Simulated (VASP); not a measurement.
# VN2 (I4/mcm) in VASP: notebook

VN2 is run at these levels: PBE; tasks: single point.

Everything below comes from runs of VASP 6.6.1. Logs are shortened: lines on timing, memory, paths and dates and some standing lists are left out, and cuts for length are marked.

### 1 The cell of the first run

The structure is tetragonal, space group I4/mcm (No. 140). The conventional cell has a = 4.301 Å, b = 4.301 Å, c = 4.983 Å, α = 90.00°, β = 90.00°, γ = 90.00°. Within 2.8 Å of V (site symmetry 422) lie 8 N at 2.13 Å and 2 V at 2.49 Å. N (site symmetry m2m) has 1 N at 1.40 Å within 1.9 Å.

### 2 Single point, PBE

File INCAR:

```
  PREC = Accurate
  ENCUT = 520
  EDIFF = 1E-6
  ISMEAR = 0
  SIGMA = 0.1
  LREAL = False
  LASPH = True
  NELM = 60
  ALGO = Normal
  ISIF = 2
  LWAVE = False
  LCHARG = False
  GGA = PE
  NBANDS = 32
```

File KPOINTS:

```
Automatic mesh
0
Gamma
  10 10 10
  0.5 0.5 0.5
```

File POSCAR:

```
VN2
1.0
   -2.1507500000      2.1507500000      2.4913500000
    2.1507500000     -2.1507500000      2.4913500000
    2.1507500000      2.1507500000     -2.4913500000
V N
2 4
Direct
    0.2500000000      0.2500000000      0.0000000000
    0.7500000000      0.7500000000      0.0000000000
    0.1151000000      0.6151000000      0.7302000000
    0.6151000000      0.8849000000      0.5000000000
    0.8849000000      0.3849000000      0.2698000000
    0.3849000000      0.1151000000      0.5000000000
```

Potentials or basis: VASP PAW PBE potentials, release 64 (V_sv, N).

Started as:

```bash
$ cat potpaw_PBE.64/V_sv/POTCAR potpaw_PBE.64/N/POTCAR > POTCAR
$ mpirun -np 1 vasp_std > vasp.out
```

OUTCAR:

```text
PREC = Accurate
   ENCUT = 520
   EDIFF = 1E-6
   ISMEAR = 0
   LREAL = False
   LASPH = True
   NELM = 60
   ISIF = 2
   GGA = PE

 ion  position               nearest neighbor table
   1  0.250  0.250  0.000-   5 2.13   3 2.13   4 2.13   6 2.13   6 2.13   3 2.13   4 2.13   5 2.13
                             2 2.49   2 2.49
   2  0.750  0.750  0.000-   5 2.13   3 2.13   4 2.13   6 2.13   4 2.13   6 2.13   3 2.13   5 2.13
                             1 2.49   1 2.49
   3  0.115  0.615  0.730-   5 1.40   1 2.13   1 2.13   2 2.13   2 2.13
   4  0.615  0.885  0.500-   6 1.40   2 2.13   1 2.13   2 2.13   1 2.13
   5  0.885  0.385  0.270-   3 1.40   2 2.13   1 2.13   2 2.13   1 2.13
   6  0.385  0.115  0.500-   4 1.40   1 2.13   2 2.13   1 2.13   2 2.13

  LATTYP: Found a body centered tetragonal cell.
 ALAT       =     4.3015000000
 C/A-ratio  =     1.1583633616

  Lattice vectors:

 A1 = (  -2.1507500000,   2.1507500000,   2.4913500000)
 A2 = (   2.1507500000,  -2.1507500000,   2.4913500000)
 A3 = (   2.1507500000,   2.1507500000,  -2.4913500000)

Analysis of symmetry for initial positions (statically):
=====================================================================
 Subroutine PRICEL returns:
 Original cell was already a primitive cell.

 Routine SETGRP: Setting up the symmetry group for a
 body centered tetragonal supercell.

 Subroutine GETGRP returns: Found 16 space group operations
 (whereof  8 operations were pure point group operations)
 out of a pool of 16 trial point group operations.

The static configuration has the point symmetry C_4h.
 The point group associated with its full space group is D_4h.

Analysis of symmetry for dynamics (positions and initial velocities):
=====================================================================
 Subroutine PRICEL returns:
 Original cell was already a primitive cell.

 Routine SETGRP: Setting up the symmetry group for a
 body centered tetragonal supercell.

 Subroutine GETGRP returns: Found 16 space group operations
 (whereof  8 operations were pure point group operations)
 out of a pool of 16 trial point group operations.

The dynamic configuration has the point symmetry C_4h.
 The point group associated with its full space group is D_4h.

 Subroutine INISYM returns: Found 16 space group operations
 (whereof  8 operations are pure point group operations),
 and found     1 'primitive' translations

----------------------------------------------------------------------------------------

                                     Primitive cell

  volume of cell :      46.0972

  direct lattice vectors                    reciprocal lattice vectors
    -2.150750000  2.150750000  2.491350000     0.000000000  0.232477043  0.200694403
     2.150750000 -2.150750000  2.491350000     0.232477043  0.000000000  0.200694403
     2.150750000  2.150750000 -2.491350000     0.232477043  0.232477043  0.000000000

  length of vectors
     3.931701406  3.931701406  3.931701406     0.307121830  0.307121830  0.328772187

  position of ions in fractional coordinates (direct lattice)
     0.250000000  0.250000000  0.000000000
     0.750000000  0.750000000  0.000000000
     0.115100000  0.615100000  0.730200000
     0.615100000  0.884900000  0.500000000
     0.884900000  0.384900000  0.269800000
     0.384900000  0.115100000  0.500000000

  ion indices of the primitive-cell ions
   primitive index   ion index
                 1           1
                 2           2
                 3           3
                 4           4
                 5           5
                 6           6

----------------------------------------------------------------------------------------

 KPOINTS: Automatic mesh

Automatic generation of k-mesh.
 Grid dimensions read from file:
 generate k-points for:   10   10   10

 Generating k-lattice:

  Cartesian coordinates                     Fractional coordinates (reciprocal lattice)
     0.000000000  0.023247704  0.020069440     0.100000000  0.000000000  0.000000000
     0.023247704  0.000000000  0.020069440     0.000000000  0.100000000  0.000000000
     0.023247704  0.023247704  0.000000000     0.000000000  0.000000000  0.100000000

  Length of vectors
     0.030712183  0.030712183  0.032877219

  Shift w.r.t. Gamma in fractional coordinates (k-lattice)
     0.500000000  0.500000000  0.500000000

 Subroutine IBZKPT returns following result:
 ===========================================

 Found     99 irreducible k-points:

 Following reciprocal coordinates:
            Coordinates               Weight
  0.050000  0.050000  0.050000      8.000000
  0.150000  0.050000  0.050000     16.000000
  0.250000  0.050000  0.050000     16.000000
  0.350000  0.050000  0.050000     16.000000
  0.450000  0.050000  0.050000      8.000000
 -0.050000  0.050000  0.050000      4.000000
[... 16 lines left out ...]
 -0.050000  0.250000  0.050000      8.000000
  0.350000  0.350000  0.050000      8.000000
 [... further k-points ...]
   k-points           NKPTS =     99   k-points in BZ     NKDIM =     99   number of bands    NBANDS=     32
   number of dos      NEDOS =    301   number of ions     NIONS =      6
   total plane-waves  NPLWV =  27000
   dimension x,y,z NGX =    30 NGY =   30 NGZ =   30
   dimension x,y,z NGXF=    60 NGYF=   60 NGZF=   60
   ions per type =               2   4
   NGX,Y,Z   is equivalent  to a cutoff of  12.69, 12.69, 12.69 a.u.
   NGXF,Y,Z  is equivalent  to a cutoff of  25.37, 25.37, 25.37 a.u.
 SYSTEM =  unknown system
   PREC   = accura    normal or accurate (medium, high low for compatibility)
   ISTART =      0    job   : 0-new  1-cont  2-samecut
   ICHARG =      2    charge: 1-file 2-atom 10-const
   ISPIN  =      1    spin polarized calculation?
   LNONCOLLINEAR =      F non collinear calculations
   LSORBIT =      F    spin-orbit coupling
   LASPH  =      T    aspherical Exc in radial PAW
   ENCUT  =  520.0 eV  38.22 Ry    6.18 a.u.   7.31  7.31  7.31*2*pi/ulx,y,z
   NELM   =     60;   NELMIN=  2; NELMDL= -5     # of ELM steps
   EDIFF  = 0.1E-05   stopping-criterion for ELM
   LREAL  =      F    real-space projection
   EDIFFG = 0.1E-04   stopping-criterion for IOM
   NSW    =      0    number of steps for IOM
   IBRION =     -1    ionic relax: 0-MD 1-quasi-New 2-CG
   NFREE  =      0    steps in history (QN), initial steepest desc. (CG)
   ISIF   =      2    stress and relaxation
   ISYM   =      2    0-nonsym 1-usesym 2-fastsym
   POTIM  = 0.5000    time-step for ionic-motion
   TEBEG  =    0.0;   TEEND  =   0.0 temperature during run
   PSTRESS=    0.0 pullay stress
   NELECT =      46.0000    total number of electrons
   NUPDOWN=      -1.0000    fix difference up-down
   EMIN   =  10.00;   EMAX   =-10.00  energy-range for DOS
   EFERMI =   0.00;   METHOD = LEGACY
   ISMEAR =     0;   SIGMA  =   0.10  broadening in eV -4-tet -1-fermi 0-gaus
   EFERMI_NEDOS =   21; number of points for ismear=-14 and -15
   IALGO  =     38    algorithm
   IMIX   =      4    mixing-type and parameters
     AMIX     =   0.40;   BMIX     =  1.00
     AMIX_MAG =   1.60;   BMIX_MAG =  1.00
  volume/ion in A,a.u.               =       7.68        51.85
  Fermi-wavevector in a.u.,A,eV,Ry     =   1.635947  3.091492 36.413581  2.676323
  Thomas-Fermi vector in A             =   2.727335
   LORBIT       =      0    0 simple, 1 ext, 2 COOP (PROOUT), +10 PAW based schemes
   GGA     = PE    functional components
   LHFCALC =     F    Hartree Fock is set to
   AEXX    =    0.0000 exact exchange contribution
   IVDW    =     0    specifies the selected vdW correction
   LEPSILON=     F    determine dielectric tensor
   LRPA    =     F    only Hartree local field effects (RPA)
 non-spin polarized calculation
 Gauss-broadening in eV      SIGMA  =   0.10
  energy-cutoff  :      520.00
  volume of cell :       46.10
 maximum number of plane-waves:      1258
 NGX is ok and might be reduce to    30
   NGX = 15   NGY = 15   NGZ = 15

 number of electron      46.0000009 magnetization

 Free energy of the ion-electron system (eV)
  ---------------------------------------------------
  ext. energy  EPLUGINS =         0.00000000
  ---------------------------------------------------
  free energy    TOTEN  =       -53.34684609 eV

  energy without entropy =      -53.33364404  energy(sigma->0) =      -53.34024506

 E-fermi :  11.4519     XC(G=0): -13.6654

 val. band max:       11.4448980201   @ k =  -0.4500   0.4500   0.0500
 cond. band min:      11.4589500493   @ k =  -0.2500  -0.4500   0.2500
 fundamental gap:      0.0140520291
 Fermi energy:        11.4518908925

 k-point     1 :       0.0500    0.0500    0.0500
  band No.  band energies     occupation
      1     -54.1648      2.00000
      2     -54.0128      2.00000
      3     -28.2322      2.00000
      4     -28.0297      2.00000
      5     -28.0292      2.00000
      6     -28.0141      2.00000
[... 24 lines left out ...]
     31      13.9309      0.00000
     32      15.6327      0.00000

 k-point     2 :       0.1500    0.0500    0.0500
  band No.  band energies     occupation
      1     -54.1533      2.00000
      2     -54.0240      2.00000
      3     -28.1761      2.00000
      4     -28.0413      2.00000
      5     -28.0391      2.00000
      6     -28.0091      2.00000
[... 24 lines left out ...]
     31      14.2409      0.00000
     32      15.2405      0.00000

 k-point     3 :       0.2500    0.0500    0.0500
  band No.  band energies     occupation
      1     -54.1355      2.00000
      2     -54.0415      2.00000
      3     -28.0881      2.00000
      4     -28.0515      2.00000
      5     -28.0479      2.00000
      6     -28.0053      2.00000
[... 24 lines left out ...]
     31      14.4480      0.00000
     32      14.7516      0.00000

 k-point     4 :       0.3500    0.0500    0.0500
  band No.  band energies     occupation
      1     -54.1131      2.00000
      2     -54.0637      2.00000
      3     -28.0581      2.00000
      4     -28.0562      2.00000
      5     -28.0052      2.00000
      6     -28.0009      2.00000
[... 654 lines left out ...]
     31      14.4827      0.00000
     32      15.0292      0.00000

 k-point    23 :      -0.0500    0.2500    0.0500
  band No.  band energies     occupation
      1     -54.1507      2.00000
      2     -54.0264      2.00000
      3     -28.1824      2.00000
      4     -28.0404      2.00000
      5     -28.0346      2.00000
      6     -28.0142      2.00000
[... 24 lines left out ...]
     31      14.3966      0.00000
     32      14.8825      0.00000

 k-point    24 :       0.3500    0.3500    0.0500
  band No.  band energies     occupation
      1     -54.1259      2.00000
      2     -54.0501      2.00000
      3     -28.1688      2.00000
      4     -28.1080      2.00000
      5     -28.0628      2.00000
      6     -27.9893      2.00000
[... 24 lines left out ...]
     31      13.9944      0.00000
     32      15.8265      0.00000

 [... further k-points ...]
[... 5 lines left out ...]
  --------------------------------------------------------------------------------------
  -------------------------------------------------------------------------------------
  Total        0.0758501      0.0758501     -0.3994643      0.0000000      0.0000000      0.0000000
  in kB        2.6362819      2.6362819    -13.8839808      0.0000000      0.0000000      0.0000000
  external PRESSURE =      -2.8704723 kB  Pullay stress =       0.0000000 kB

 VOLUME and BASIS-vectors are now :
 -----------------------------------------------------------------------------
  energy-cutoff  :      520.00
  volume of cell :       46.10
      direct lattice vectors                 reciprocal lattice vectors
    -2.150750000  2.150750000  2.491350000     0.000000000  0.232477043  0.200694403
     2.150750000 -2.150750000  2.491350000     0.232477043  0.000000000  0.200694403
     2.150750000  2.150750000 -2.491350000     0.232477043  0.232477043  0.000000000

 POSITION                                       TOTAL-FORCE (eV/Angst)
 -----------------------------------------------------------------------------------
      0.00000      0.00000      1.24568        -0.000000     -0.000000      0.000000
      0.00000      0.00000      3.73703        -0.000000     -0.000000      0.000000
      2.64585      0.49510      0.00000        -0.260562     -0.260562      0.000000
      1.65565      0.49510      2.49135         0.260562     -0.260562     -0.000000
     -0.49510      1.65565      2.49135         0.260562      0.260562     -0.000000
      0.49510      1.65565      0.00000        -0.260562      0.260562      0.000000
 -----------------------------------------------------------------------------------
    total drift:                                0.000000      0.000000     -0.000000

  FREE ENERGIE OF THE ION-ELECTRON SYSTEM (eV)
  ---------------------------------------------------
  free  energy   TOTEN  =       -53.3468460866 eV

  energy  without entropy=      -53.3336440377  energy(sigma->0) =      -53.34024506
```

Wall time 67 s (1 thread of Intel Xeon 6975P-C (Granite Rapids), shared host); peak memory 0.24 GiB.

What came out:

* Free energy: -53.3468 eV
* Pressure: -0.3 GPa
* Largest force: 0.368 eV/Å
* Band gap on the k mesh: zero (band 23 reaches 11.66 eV, above the bottom of band 24 at 11.33 eV)

Forces on the atoms (eV/Å):
```
V    0.000  0.000  0.000
V    0.000  0.000  0.000
N   -0.261 -0.261  0.000
N    0.261 -0.261  0.000
N    0.261  0.261  0.000
N   -0.261  0.261  0.000
```

Stress tensor (GPa, compression positive):
```
 0.26  0.00  0.00
 0.00  0.26  0.00
 0.00  0.00 -1.39
```

Caveat: the run has no spin polarisation.

### 3 Single point, PBE

File INCAR:

```
SYSTEM = VN2
ALGO = Normal ; EDIFF = 1E-6
ENCUT = 520 ; GGA = PE
ISIF = 2 ; ISMEAR = 0
LASPH = .TRUE. ; LCHARG = .FALSE.
LREAL = .FALSE. ; LWAVE = .FALSE.
NBANDS = 32 ; NELM = 60
PREC = Accurate ; SIGMA = 0.2
```

File KPOINTS:

```
k-points
0
G
  12 12 12
  0 0 0
```

POSCAR is that of step 2.

Potentials or basis: VASP PAW PBE potentials, release 64 (V_sv, N).

Started as:

```bash
$ cat potpaw_PBE.64/V_sv/POTCAR potpaw_PBE.64/N/POTCAR > POTCAR
$ mpirun -np 1 vasp_std > vasp.out
```

OUTCAR:

```text
SYSTEM = VN2
   EDIFF = 1E-6
   ENCUT = 520
   GGA = PE
   ISIF = 2
   ISMEAR = 0
   LASPH = .TRUE.
   LREAL = .FALSE.
   NELM = 60
   PREC = Accurate

 ion  position               nearest neighbor table
   1  0.250  0.250  0.000-   5 2.13   3 2.13   4 2.13   6 2.13   6 2.13   3 2.13   4 2.13   5 2.13
                             2 2.49   2 2.49
   2  0.750  0.750  0.000-   5 2.13   3 2.13   4 2.13   6 2.13   4 2.13   6 2.13   3 2.13   5 2.13
                             1 2.49   1 2.49
   3  0.115  0.615  0.730-   5 1.40   1 2.13   1 2.13   2 2.13   2 2.13
   4  0.615  0.885  0.500-   6 1.40   2 2.13   1 2.13   2 2.13   1 2.13
[... 1052 lines left out ...]
  -------------------------------------------------------------------------------------
  Total        0.0455989      0.0455989     -0.2301233      0.0000000     -0.0000000      0.0000000
  in kB        1.5848581      1.5848581     -7.9982788      0.0000000     -0.0000000      0.0000000
  external PRESSURE =      -1.6095208 kB  Pullay stress =       0.0000000 kB

 VOLUME and BASIS-vectors are now :
 -----------------------------------------------------------------------------
  energy-cutoff  :      520.00
  volume of cell :       46.10
      direct lattice vectors                 reciprocal lattice vectors
    -2.150750000  2.150750000  2.491350000     0.000000000  0.232477043  0.200694403
     2.150750000 -2.150750000  2.491350000     0.232477043  0.000000000  0.200694403
     2.150750000  2.150750000 -2.491350000     0.232477043  0.232477043  0.000000000

 POSITION                                       TOTAL-FORCE (eV/Angst)
 -----------------------------------------------------------------------------------
      0.00000      0.00000      1.24568         0.000000     -0.000000      0.000000
      0.00000      0.00000      3.73703         0.000000     -0.000000      0.000000
      2.64585      0.49510      0.00000        -0.258526     -0.258526      0.000000
      1.65565      0.49510      2.49135         0.258526     -0.258526      0.000000
     -0.49510      1.65565      2.49135         0.258526      0.258526     -0.000000
      0.49510      1.65565      0.00000        -0.258526      0.258526      0.000000
 -----------------------------------------------------------------------------------
    total drift:                                0.000000      0.000000     -0.000000

  FREE ENERGIE OF THE ION-ELECTRON SYSTEM (eV)
  ---------------------------------------------------
  free  energy   TOTEN  =       -53.3655354261 eV

  energy  without entropy=      -53.3173775357  energy(sigma->0) =      -53.34145648
```

Run time: 1.8 min. Hardware: 1 thread of Intel Xeon 6975P-C (Granite Rapids), shared host; peak memory 0.31 GiB.

What came out:

* Free energy: -53.3655 eV
* Pressure: -0.2 GPa
* Largest force: 0.366 eV/Å
* Band gap on the k mesh: zero (band 23 reaches 11.67 eV, above the bottom of band 24 at 11.28 eV)

Forces on the atoms (eV/Å):
```
V    0.000  0.000  0.000
V    0.000  0.000  0.000
N   -0.259 -0.259  0.000
N    0.259 -0.259  0.000
N    0.259  0.259  0.000
N   -0.259  0.259  0.000
```

Caveat: the run has no spin polarisation. With open d or f shells a metallic result of PBE can be an artefact of self-interaction; +U or a hybrid may open a gap.

(Part 1 of 2 ends here.)
